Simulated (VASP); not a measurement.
# Cr2GeN2 (R-3m) in VASP: further runs

The runs below take Cr2GeN2 through single point, with PBE, revPBE.

All numbers are computed with VASP 6.6.1; they aren't measurements. Logs are shortened: lines on timing, memory, paths and dates and some standing lists are left out, and cuts for length are marked.

## Step 1: The cell of the first run

The structure is trigonal, space group R-3m (No. 166). Conventional cell: a = 4.064 Å, b = 4.064 Å, c = 11.276 Å, α = 90.00°, β = 90.00°, γ = 120.00°. Cr (site symmetry 3m) has 4 N at 1.79 to 2.43 Å and 4 Ge at 2.55 to 2.64 Å and 3 Cr at 2.70 Å within 2.7 Å. Within 3.2 Å of Ge (site symmetry -3m) lie 6 N at 2.42 Å and 8 Cr at 2.55 to 2.64 Å. N (site symmetry 3m) has 4 Cr at 1.79 to 2.43 Å and 3 Ge at 2.42 Å and 4 N at 2.60 to 2.62 Å within 2.7 Å.

The cell was generated, and may not be a known phase.

## Step 2: Single point, PBE, collinear spin, ferromagnetic start

Contents of INCAR:

```
SYSTEM = Cr2GeN2
  ALGO = Normal
  EDIFF = 1E-6
  ENCUT = 600
  GGA = PE
  GGA_COMPAT = .False.
  ISIF = 2
  ISMEAR = 0
  ISPIN = 2
  LASPH = .True.
  LCHARG = .True.
  LELF = .True.
  LMAXMIX = 4
  LORBIT = 11
  LREAL = .False.
  LVHAR = .True.
  LWAVE = .False.
  MAGMOM = 3 3 0 0 0
  NBANDS = 36
  NELM = 200
  PREC = Accurate
  SIGMA = 0.1
```

Contents of KPOINTS:

```
k-points
0
Gamma
  6 6 6
  0 0 0
```

Contents of POSCAR:

```
Cr2GeN2
1.0
    2.0317540279      1.1730337364      3.7586143603
   -2.0317540279      1.1730337364      3.7586143603
    0.0000000000     -2.3460674685      3.7586143616
Cr Ge N
2 1 2
Direct
    0.7258882948      0.7258882948      0.7258882948
    0.2741117052      0.2741117052      0.2741117052
    0.5000000000      0.5000000000      0.5000000000
    0.8849057065      0.8849057065      0.8849057065
    0.1150942935      0.1150942935      0.1150942935
```

Potentials or basis: VASP PAW PBE potentials, release 64 (Cr_pv, Ge_d, N).

Command:

```bash
$ cat potpaw_PBE.64/Cr_pv/POTCAR potpaw_PBE.64/Ge_d/POTCAR potpaw_PBE.64/N/POTCAR > POTCAR
$ mpirun -np 1 vasp_std > vasp.out
```

OUTCAR:

```text
SYSTEM = Cr2GeN2
   EDIFF = 1E-6
   ENCUT = 600
   GGA = PE
   ISIF = 2
   ISMEAR = 0
   ISPIN = 2
   LASPH = .True.
   LORBIT = 11
   LREAL = .False.
   NELM = 200
   PREC = Accurate

 ion  position               nearest neighbor table
   1  0.726  0.726  0.726-   4 1.79   5 2.43   5 2.43   5 2.43   3 2.55   3 2.64   3 2.64   3 2.64
                             2 2.70   2 2.70   2 2.70
   2  0.274  0.274  0.274-   5 1.79   4 2.43   4 2.43   4 2.43   3 2.55   3 2.64   3 2.64   3 2.64
                             1 2.70   1 2.70   1 2.70
   3  0.500  0.500  0.500-   1 2.55   2 2.55   2 2.64   2 2.64   1 2.64   1 2.64   2 2.64   1 2.64

   4  0.885  0.885  0.885-   1 1.79   2 2.43   2 2.43   2 2.43
   5  0.115  0.115  0.115-   2 1.79   1 2.43   1 2.43   1 2.43

  LATTYP: Found a trigonal (rhomboedric) cell.
 ALAT       =     4.4307126386
 COS(alpha) =     0.5794427866

  Lattice vectors:

 A1 = (   2.0317540279,   1.1730337364,   3.7586143603)
 A2 = (  -2.0317540279,   1.1730337364,   3.7586143603)
 A3 = (   0.0000000000,  -2.3460674685,   3.7586143616)

Analysis of symmetry for initial positions (statically):
=====================================================================
 Subroutine PRICEL returns:
 Original cell was already a primitive cell.

 Routine SETGRP: Setting up the symmetry group for a
 trigonal (rhombohedral) supercell.

 Subroutine GETGRP returns: Found 12 space group operations
 (whereof 12 operations were pure point group operations)
 out of a pool of 12 trial point group operations.

The static configuration has the point symmetry D_3d.

Analysis of symmetry for dynamics (positions and initial velocities):
=====================================================================
 Subroutine PRICEL returns:
 Original cell was already a primitive cell.

 Routine SETGRP: Setting up the symmetry group for a
 trigonal (rhombohedral) supercell.

 Subroutine GETGRP returns: Found 12 space group operations
 (whereof 12 operations were pure point group operations)
 out of a pool of 12 trial point group operations.

The dynamic configuration has the point symmetry D_3d.

Analysis of structural, dynamic, and magnetic symmetry:
=====================================================================
 Subroutine PRICEL returns:
 Original cell was already a primitive cell.

 Routine SETGRP: Setting up the symmetry group for a
 trigonal (rhombohedral) supercell.

 Subroutine GETGRP returns: Found 12 space group operations
 (whereof 12 operations were pure point group operations)
 out of a pool of 12 trial point group operations.

The overall configuration has the point symmetry D_3d.

 Subroutine INISYM returns: Found 12 space group operations
 (whereof 12 operations are pure point group operations),
 and found     1 'primitive' translations

----------------------------------------------------------------------------------------

                                     Primitive cell

  volume of cell :      53.7478

  direct lattice vectors                    reciprocal lattice vectors
     2.031754028  1.173033736  3.758614360     0.246092781  0.142081734  0.088685165
    -2.031754028  1.173033736  3.758614360    -0.246092781  0.142081734  0.088685165
     0.000000000 -2.346067468  3.758614362     0.000000000 -0.284163467  0.088685165

  length of vectors
     4.430712639  4.430712639  4.430712639     0.297680927  0.297680927  0.297680927

  position of ions in fractional coordinates (direct lattice)
     0.725888295  0.725888295  0.725888295
     0.274111705  0.274111705  0.274111705
     0.500000000  0.500000000  0.500000000
     0.884905706  0.884905706  0.884905706
     0.115094294  0.115094294  0.115094294

  ion indices of the primitive-cell ions
   primitive index   ion index
                 1           1
                 2           2
                 3           3
                 4           4
                 5           5

[... 29 lines left out ...]
  0.166667  0.000000 -0.000000      6.000000
  0.333333 -0.000000  0.000000      6.000000
  0.500000 -0.000000 -0.000000      3.000000
  0.166667  0.166667 -0.000000      6.000000
  0.333333  0.166667 -0.000000     12.000000
[... 16 lines left out ...]
  0.500000  0.500000  0.166667      6.000000
 -0.333333  0.500000  0.166667     12.000000
 [... further k-points ...]
   k-points           NKPTS =     32   k-points in BZ     NKDIM =     32   number of bands    NBANDS=     36
   number of dos      NEDOS =    301   number of ions     NIONS =      5
   total plane-waves  NPLWV =  46656
   dimension x,y,z NGX =    36 NGY =   36 NGZ =   36
   dimension x,y,z NGXF=    72 NGYF=   72 NGZF=   72
   ions per type =               2   1   2
   NGX,Y,Z   is equivalent  to a cutoff of  13.51, 13.51, 13.51 a.u.
   NGXF,Y,Z  is equivalent  to a cutoff of  27.02, 27.02, 27.02 a.u.
 SYSTEM =  Cr2GeN2
   PREC   = accura    normal or accurate (medium, high low for compatibility)
[... 17 lines left out ...]
   TEBEG  =    0.0;   TEEND  =   0.0 temperature during run
   PSTRESS=    0.0 pullay stress
   NELECT =      48.0000    total number of electrons
   NUPDOWN=      -1.0000    fix difference up-down
   EMIN   =  10.00;   EMAX   =-10.00  energy-range for DOS
   EFERMI =   0.00;   METHOD = LEGACY
   ISMEAR =     0;   SIGMA  =   0.10  broadening in eV -4-tet -1-fermi 0-gaus
   EFERMI_NEDOS =   21; number of points for ismear=-14 and -15
   IALGO  =     38    algorithm
   IMIX   =      4    mixing-type and parameters
     AMIX     =   0.40;   BMIX     =  1.00
     AMIX_MAG =   1.60;   BMIX_MAG =  1.00
  volume/ion in A,a.u.               =      10.75        72.54
  Fermi-wavevector in a.u.,A,eV,Ry     =   1.576528  2.979206 33.816472  2.485441
  Thomas-Fermi vector in A             =   2.677347
   LORBIT       =     11    0 simple, 1 ext, 2 COOP (PROOUT), +10 PAW based schemes
   GGA     = PE    functional components
   LHFCALC =     F    Hartree Fock is set to
   AEXX    =    0.0000 exact exchange contribution
   IVDW    =     0    specifies the selected vdW correction
   LEPSILON=     F    determine dielectric tensor
   LRPA    =     F    only Hartree local field effects (RPA)
 spin polarized calculation
 Gauss-broadening in eV      SIGMA  =   0.10
  energy-cutoff  :      600.00
  volume of cell :       53.75
 maximum number of plane-waves:      1809
   NGX = 17   NGY = 17   NGZ = 17

 number of electron      48.0000001 magnetization      -0.0000269

 number of electron      48.0000001 magnetization       0.0001234

 Free energy of the ion-electron system (eV)
  ---------------------------------------------------
  ext. energy  EPLUGINS =         0.00000000
  ---------------------------------------------------
  free energy    TOTEN  =       -35.45470220 eV

  energy without entropy =      -35.43204393  energy(sigma->0) =      -35.44337307

 E-fermi :   8.9095     XC(G=0): -12.8132

 val. band max:        8.8859738165   @ k =   0.5000   0.3333   0.1667
 cond. band min:       8.9155648936   @ k =   0.5000   0.5000   0.3333
 fundamental gap:      0.0295910771
 Fermi energy:         8.9094709984

 spin component 1

 k-point     1 :       0.0000    0.0000    0.0000
  band No.  band energies     occupation
      1     -34.4976      1.00000
      2     -34.4041      1.00000
      3     -34.3156      1.00000
      4     -34.3156      1.00000
      5     -34.1795      1.00000
      6     -34.1795      1.00000
[... 925 lines left out ...]
     35      16.1683      0.00000
     36      16.3266      0.00000

 [... further k-points ...]

 spin component 2

 k-point     1 :       0.0000    0.0000    0.0000
  band No.  band energies     occupation
      1     -34.4976      1.00000
      2     -34.4041      1.00000
      3     -34.3155      1.00000
      4     -34.3155      1.00000
      5     -34.1795      1.00000
      6     -34.1795      1.00000
[... 925 lines left out ...]
     35      16.1684      0.00000
     36      16.3267      0.00000

 [... further k-points ...]

------------------------ aborting loop because EDIFF is reached ----------------------------------------

  FORCE on cell =-STRESS in cart. coord.  units (eV):
  Direction    XX          YY          ZZ          XY          YZ          ZX
  --------------------------------------------------------------------------------------
  -------------------------------------------------------------------------------------
  Total        0.0357353      0.0357353      0.2206584      0.0000000      0.0000000     -0.0000000
  in kB        1.0652384      1.0652384      6.5776431      0.0000000      0.0000000     -0.0000000
  external PRESSURE =       2.9027066 kB  Pullay stress =       0.0000000 kB

 VOLUME and BASIS-vectors are now :
 -----------------------------------------------------------------------------
  energy-cutoff  :      600.00
  volume of cell :       53.75
      direct lattice vectors                 reciprocal lattice vectors
     2.031754028  1.173033736  3.758614360     0.246092781  0.142081734  0.088685165
    -2.031754028  1.173033736  3.758614360    -0.246092781  0.142081734  0.088685165
     0.000000000 -2.346067468  3.758614362     0.000000000 -0.284163467  0.088685165

 POSITION                                       TOTAL-FORCE (eV/Angst)
 -----------------------------------------------------------------------------------
      0.00000      0.00000      8.18500         0.000000     -0.000000     -0.028893
      0.00000      0.00000      3.09084         0.000000      0.000000      0.028893
      0.00000      0.00000      5.63792        -0.000000     -0.000000     -0.000000
      0.00000      0.00000      9.97806         0.000000      0.000000      0.064026
      0.00000      0.00000      1.29779         0.000000     -0.000000     -0.064026
 -----------------------------------------------------------------------------------
    total drift:                               -0.000000      0.000000      0.000000

  FREE ENERGIE OF THE ION-ELECTRON SYSTEM (eV)
  ---------------------------------------------------
  free  energy   TOTEN  =       -35.4547022043 eV

  energy  without entropy=      -35.4320439283  energy(sigma->0) =      -35.44337307

 total charge

# of ion       s       p       d       tot
------------------------------------------
    1        0.338   6.307   4.289  10.933
    2        0.338   6.307   4.289  10.933
    3        1.192   1.081  10.125  12.398
    4        1.321   2.253   0.000   3.574
    5        1.321   2.253   0.000   3.574
--------------------------------------------------
tot          4.509  18.200  18.704  41.413

 magnetization (x)

# of ion       s       p       d       tot
------------------------------------------
    1        0.000   0.000   0.000   0.000
    2        0.000   0.000   0.000   0.000
    3       -0.000   0.000   0.000  -0.000
    4       -0.000  -0.000   0.000  -0.000
    5       -0.000  -0.000   0.000  -0.000
--------------------------------------------------
tot         -0.000  -0.000   0.000   0.000
```

It took 6.3 min on 1 thread of Oxide Virtual Turin-like, shared host; peak memory 0.28 GiB.

What came out:

```
Free energy                                           : -35.4547 eV
Pressure                                              : 0.3 GPa
Largest force                                         : 0.064 eV/Å
Band gap on the k mesh                                : zero (filled and empty bands overlap)
Net moment                                            : 0.00 μB per cell
Valence electrons inside the program's atomic spheres : Cr 10.93; Ge 12.40; N 3.57
```

Forces on the atoms (eV/Å):
```
Cr   0.000  0.000 -0.029
Cr   0.000  0.000  0.029
Ge   0.000  0.000  0.000
N    0.000  0.000  0.064
N    0.000  0.000 -0.064
```

Caveat: the moments typed at the start vanished in this run.

## Step 3: Single point, PBE

This run uses another cell than the first one, of 10.78 Å³/atom.

Contents of INCAR:

```
SYSTEM = Cr2GeN2
PREC     = Accurate       ! precision mode
ENCUT    = 600            ! plane-wave cutoff, eV
EDIFF    = 1E-6           ! SCF threshold, eV
ISMEAR   = 0              ! smearing method
SIGMA    = 0.1            ! smearing width, eV
LREAL    = .False.        ! projectors in reciprocal space
LASPH    = .True.         ! aspherical terms in the spheres
NELM     = 120            ! most SCF steps
ALGO     = Normal         ! electronic algorithm
ISIF     = 2              ! what is computed and relaxed
LWAVE    = .False.        ! write WAVECAR
LCHARG   = .False.        ! write CHGCAR
GGA      = PE             ! functional
NBANDS   = 32             ! bands
GGA_COMPAT= .False.
```

Contents of KPOINTS:

```
Automatic mesh
0
Gamma
  12 12 12
  0 0 0
```

Contents of POSCAR:

```
Cr2GeN2
1.0
    2.0346280006      1.1746930239      3.7595317552
   -2.0346280006      1.1746930239      3.7595317552
    0.0000000000     -2.3493860477      3.7595317552
Cr Ge N
2 1 2
Direct
    0.7261955617      0.7261955617      0.7261955617
    0.2738044383      0.2738044383      0.2738044383
    0.5000000000      0.5000000000      0.5000000000
    0.8846725924      0.8846725924      0.8846725924
    0.1153274076      0.1153274076      0.1153274076
```

Potentials or basis: VASP PAW PBE potentials, release 64 (Cr_pv, Ge_d, N).

Command:

```bash
$ cat potpaw_PBE.64/Cr_pv/POTCAR potpaw_PBE.64/Ge_d/POTCAR potpaw_PBE.64/N/POTCAR > POTCAR
$ mpirun -np 1 vasp_std > vasp.out
```

Wall time 11 min (1 thread of Oxide Virtual Turin-like, shared host); peak memory 0.45 GiB.

It converged, with:

- Free energy: -35.4459 eV
- Pressure: 0.0 GPa
- Largest force: 0.078 eV/Å
- Band gap on the k mesh: zero (bands 24 and 25 overlap by 1.28 eV)

Forces in eV/Å, atoms in the order of the input:
```
Cr   0.000  0.000 -0.067
Cr   0.000  0.000  0.067
Ge   0.000  0.000  0.000
N    0.000  0.000  0.078
N    0.000  0.000 -0.078
```

Stress tensor (GPa, compression positive):
```
-0.28  0.00  0.00
 0.00 -0.28  0.00
 0.00  0.00  0.50
```

Levels at points of the mesh, in eV from the Fermi level:
```csv
k point,band 21,band 22,band 23,band 24,band 25,band 26,band 27,band 28
"(0.00, 0.00, 0.00)",-2.01,-0.17,-0.17,0.61,0.61,0.81,0.81,1.54
"(0.50, 0.00, 0.00)",-1.79,-1.08,-1.06,-0.65,-0.44,1.02,1.09,1.17
"(0.50, 0.50, 0.00)",-1.66,-1.55,-0.43,-0.07,0.51,0.84,1.04,1.26
"(0.50, 0.50, 0.50)",-1.33,-1.33,-1.11,-1.11,-0.52,1.62,1.62,1.88
```

Caveat: the run has no spin polarisation. Spin polarisation is off, so any magnetic state and its effect on volume and gap are missing.

## Step 4: Single point, PBE, collinear spin, ferromagnetic start

This run uses another cell than the first one, of 11.24 Å³/atom.

Contents of INCAR:

```
ALGO     = Normal         # electronic algorithm
EDIFF    = 1E-6           # SCF threshold, eV
ENCUT    = 600            # plane-wave cutoff, eV
GGA      = PE             # functional
GGA_COMPAT= F            
ISIF     = 2              # what is computed and relaxed
ISMEAR   = 0              # smearing method
ISPIN    = 2              # spin polarisation
LASPH    = T              # aspherical terms in the spheres
LCHARG   = F              # write CHGCAR
LMAXMIX  = 4              # l up to which the mixer works
LORBIT   = 11             # projections on sites
LREAL    = F              # projectors in reciprocal space
LWAVE    = F              # write WAVECAR
MAGMOM   = 3 3 0 0 0      # initial moments
NBANDS   = 36             # bands
NELM     = 200            # most SCF steps
PREC     = Accurate       # precision mode
SIGMA    = 0.1            # smearing width, eV
```

Contents of KPOINTS:

```
k-points
0
Gamma
  6 6 6
```

Contents of POSCAR:

```
Cr2GeN2
1.0
    1.9096696500      1.1025482900      4.4476253500
   -1.9096696500      1.1025482900      4.4476253500
    0.0000000000     -2.2050965700      4.4476253500
Cr Ge N
2 1 2
Direct
    0.6904364200      0.6904364200      0.6904364200
    0.3095635800      0.3095635800      0.3095635800
    0.5000000000      0.5000000000      0.5000000000
    0.8596535100      0.8596535100      0.8596535100
    0.1403464900      0.1403464900      0.1403464900
```

Command:

```bash
$ cat potpaw_PBE.64/Cr_pv/POTCAR potpaw_PBE.64/Ge_d/POTCAR potpaw_PBE.64/N/POTCAR > POTCAR
$ mpirun -np 1 vasp_std > vasp.out
```

Run time: 6 min. Hardware: 1 thread of Oxide Virtual Turin-like, shared host; peak memory 0.33 GiB.

It converged, with:

* Free energy: -32.9603 eV
* Pressure: -4.9 GPa
* Largest force: 2.453 eV/Å
* Band gap on the k mesh: zero (filled and empty bands overlap)
* Net moment: 0.00 μB per cell
* Valence electrons inside the program's atomic spheres: Cr 10.94; Ge 12.32; N 3.49

Forces in eV/Å, atoms in the order of the input:
```
Cr   0.000  0.000  2.453
Cr   0.000  0.000 -2.453
Ge   0.000  0.000  0.000
N    0.000  0.000  0.818
N    0.000  0.000 -0.818
```

Stress tensor (GPa, compression positive):
```
  0.28   0.00   0.00
  0.00   0.28   0.00
  0.00   0.00 -15.24
```

Levels at points of the mesh, in eV from the Fermi level:
Spin up:
```
           k point  band 22  band 23  band 24  band 25  band 26  band 27
(0.00, 0.00, 0.00)    -0.94    -0.94    -0.54    -0.54     0.46     0.46
(0.50, 0.00, 0.00)    -0.29    -0.27    -0.23     0.05     0.27     0.96
(0.50, 0.50, 0.00)    -1.10    -0.76     0.27     0.66     0.82     1.06
(0.50, 0.50, 0.50)    -1.78    -1.43    -0.83    -0.83     1.29     1.29
```
Spin down:
```tsv
k point	band 22	band 23	band 24	band 25	band 26	band 27
(0.00, 0.00, 0.00)	-0.94	-0.94	-0.54	-0.54	0.46	0.46
(0.50, 0.00, 0.00)	-0.29	-0.27	-0.23	0.05	0.27	0.96
(0.50, 0.50, 0.00)	-1.10	-0.76	0.27	0.66	0.82	1.06
(0.50, 0.50, 0.50)	-1.78	-1.43	-0.83	-0.83	1.29	1.29
```

Caveat: the stress differs along the axes, from -15 to 0 GPa; the moments typed at the start vanished in this run; forces of over 1 eV/Å act on the atoms, so gaps and moduli don't describe the material at rest. With open d or f shells a metallic result of PBE can be an artefact of self-interaction; +U or a hybrid may open a gap.

## Step 5: Single point, revPBE

This run uses another cell than the first one, of 11.18 Å³/atom.

Contents of INCAR:

```
SYSTEM = Cr2GeN2
ALGO = Normal
EDIFF = 1E-6
ENCUT = 600
GGA = RE
GGA_COMPAT = .False.
ISIF = 2
ISMEAR = 0
LASPH = .True.
LCHARG = .True.
LELF = .True.
LREAL = .False.
LVHAR = .True.
LWAVE = .False.
NBANDS = 32
NELM = 120
PREC = Accurate
SIGMA = 0.1
```

Contents of KPOINTS:

```
k-points
0
Gamma
  12 12 12
  0 0 0
```

Contents of POSCAR:

```
Cr2GeN2
1.0
    2.0702031109      1.1952323234      3.7641396258
   -2.0702031109      1.1952323234      3.7641396258
    0.0000000000     -2.3904646467      3.7641396258
Cr Ge N
2 1 2
Direct
    0.7275138179      0.7275138179      0.7275138179
    0.2724861821      0.2724861821      0.2724861821
    0.5000000000      0.5000000000      0.5000000000
    0.8836197891      0.8836197891      0.8836197891
    0.1163802109      0.1163802109      0.1163802109
```

Command:

```bash
$ cat potpaw_PBE.64/Cr_pv/POTCAR potpaw_PBE.64/Ge_d/POTCAR potpaw_PBE.64/N/POTCAR > POTCAR
$ mpirun -np 1 vasp_std > vasp.out
```

It took 11 min on 1 thread of Oxide Virtual Turin-like, shared host; peak memory 0.45 GiB.

It converged, with:

```yaml
Free_energy: -33.5682 eV
Pressure: 0.0 GPa
Largest_force: 0.079 eV/Å
Band_gap_on_the_k_mesh: zero (bands 24 and 25 overlap by 1.33 eV)
```

Forces in eV/Å, atoms in the order of the input:
```
Cr   0.000  0.000 -0.068
Cr   0.000  0.000  0.068
Ge   0.000  0.000  0.000
N    0.000  0.000  0.079
N    0.000  0.000 -0.079
```

Stress tensor (GPa, compression positive):
```
-0.26  0.00  0.00
 0.00 -0.26  0.00
 0.00  0.00  0.44
```

Levels at points of the mesh, in eV from the Fermi level:
```csv
k point,band 22,band 23,band 24,band 25,band 26,band 27
"(0.00, 0.00, 0.00)",-0.20,-0.20,0.64,0.64,0.79,0.79
"(0.50, 0.00, 0.00)",-1.07,-1.02,-0.69,-0.46,0.91,1.03
"(0.50, 0.50, 0.00)",-1.54,-0.40,0.09,0.44,0.85,0.90
"(0.50, 0.50, 0.50)",-1.24,-1.14,-1.14,-0.67,1.60,1.60
```

Caveat: the PAW data sets were made with another functional, which shifts forces and pressure a little; the run has no spin polarisation.

The gap in the log of VASP goes by the Fermi energy; the results here count the filled bands.